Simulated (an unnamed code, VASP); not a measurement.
Two plane-wave programs on BN

```
B N
1.0
     0.00000    1.79000    1.79000
     1.79000    0.00000    1.79000
     1.79000    1.79000    0.00000
B N
1 1
Direct
  0.00000 0.00000 0.00000
  0.75000 0.75000 0.75000
```

Alike in both runs: functional LDA; k mesh 12 × 12 × 12; occupations gaussian, width 0.02 eV; no spin polarisation.

The unnamed code relaxed the structure, and its values are those at the end. VASP's run is a single point on that final structure, the one shown.

|  | VASP | unnamed code |
| --- | --- | --- |
| version | VASP 6.6.1 | unnamed code |
| potentials or method | VASP PAW LDA potentials, release 64 (B, N), cutoff 600 eV | scalar-relativistic, plane waves, PAW |
| valence electrons in the cell | 8 | 8 |

VASP gave:

| Quantity | Value |
| --- | --- |
| gap on the k mesh at the Fermi level (eV) | 4.38 |
| least direct gap on the mesh (eV) | 8.82 |
| pressure (GPa) | 1.0 |

**Question.** Which values does the unnamed code return?

**Answer.** gap on the k mesh at the Fermi level (eV): 4.39; least direct gap on the mesh (eV): 8.83; pressure (GPa): 0.0.

LDA's correlation is that of Perdew and Zunger in VASP and of Perdew and Wang (1992) in the unnamed code.

Run times:

|  | unnamed code | VASP |
| --- | --- | --- |
| wall time | 8.1 s | not given |
| run on | 1 thread | 1 core |
| processor | Arm Neoverse N1 | Intel Xeon 6975P-C (Granite Rapids) |
| launch command | `dft run input.yaml --threads 1 --pin off --max-ram 2048MiB --backend cpu --events-out ev --progress --plain --runs-dir out` | `mpirun -np 1 vasp_std > vasp.out` |

Each time is that of a single run on a host shared with other jobs, which can slow it. The unnamed code's time covers its whole relaxation, of 4 steps. The unnamed code was a development build.
